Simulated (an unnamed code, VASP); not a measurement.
ZnCd2Te2S in VASP and in the unnamed code

```
Zn Cd Te S
1.0
     5.36275    0.00000    0.00000
     0.00000    5.36275    0.00000
     0.00000    0.00000    6.07798
Zn Cd Te S
1 2 2 1
Direct
  0.50000 0.50000 0.00000
  0.50000 0.00000 0.50000
  0.00000 0.50000 0.50000
  0.50000 0.00000 0.00000
  0.00000 0.50000 0.00000
  0.00000 0.00000 0.50000
```

Alike in both runs: functional PBE; k mesh 4 × 4 × 4; occupations gaussian, width 0.1 eV; no spin polarisation.

The unnamed code relaxed the structure, and its values are those at the end. VASP's run is a single point on that final structure, the one shown.

|  | VASP | unnamed code |
| --- | --- | --- |
| version | VASP 6.6.1 | unnamed code |
| potentials or method | VASP PAW PBE potentials, release 64 (Zn, Cd, Te, S) | scalar-relativistic, plane waves, PAW |
| plane-wave cutoff (eV) | 520 | 420 |
| valence electrons in the cell | 54 | 90 |

```csv
,VASP,unnamed code,unnamed code less VASP
gap on the k mesh at the Fermi level (eV),none,none,-
pressure (GPa),0.1,0.0,-0.13
```

A gap of «none» marks a metal or a gap that the smearing closes. VASP's potentials hold 54 valence electrons a cell and the unnamed code's 90, so a difference there can come from the potentials and not from the codes.

Spin-orbit coupling is off throughout.

How long it took:

- unnamed code: 6.2 min of wall time on 1 thread of an Intel Xeon at 2.5 GHz (Skylake/Cascade Lake), started by `dft run input.yaml --threads 1 --pin off --max-ram 2560MiB --backend cpu --events-out ev --progress --plain --runs-dir out`.

Each time is that of a single run on a shared host, so it is rough. The unnamed code's time covers its whole relaxation, of 14 steps. The unnamed code was a development build. These times show the scale of the cost.
